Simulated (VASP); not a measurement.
Input of a VASP 6.6.1 run:

INCAR

```
PREC     = Accurate       # precision mode
ENCUT    = 500            # plane-wave cutoff, eV
EDIFF    = 1E-6           # SCF threshold, eV
ISMEAR   = 0              # smearing method
SIGMA    = 0.1            # smearing width, eV
LREAL    = F              # projectors in reciprocal space
LASPH    = T              # aspherical terms in the spheres
NELM     = 120            # most SCF steps
ALGO     = Normal         # electronic algorithm
ISIF     = 2              # what is computed and relaxed
LWAVE    = F              # write WAVECAR
LCHARG   = F              # write CHGCAR
GGA      = PE             # functional
NBANDS   = 14             # bands
GGA_COMPAT= F
```

Contents of KPOINTS:

```
regular mesh
0
Gamma
  18 18 18
```

Contents of POSCAR:

```
ScAl
1.0
    0.0000000000      2.8292918126      2.8292918126
    2.8292918126      0.0000000000      2.8292918126
    2.8292918126      2.8292918126      0.0000000000
Sc Al
1 1
Direct
    0.0000000000      0.0000000000      0.0000000000
    0.5000000000      0.5000000000      0.5000000000
```

Potentials or basis: VASP PAW PBE potentials, release 64 (Sc_sv, Al).

Launch:

```console
$ cat potpaw_PBE.64/Sc_sv/POTCAR potpaw_PBE.64/Al/POTCAR > POTCAR
$ mpirun -np 1 vasp_std > vasp.out
```

(1) Estimate the band gap on the k mesh.

(2) Estimate the pressure.

Results:

(1) zero (bands 7 and 8 overlap by 1.61 eV).

(2) 0.1 GPa.

Time and hardware: the PBE single point behind this (2 atoms in its input) took 1.8 min on one MPI rank of Intel Xeon 8481C. The host was shared with other jobs.
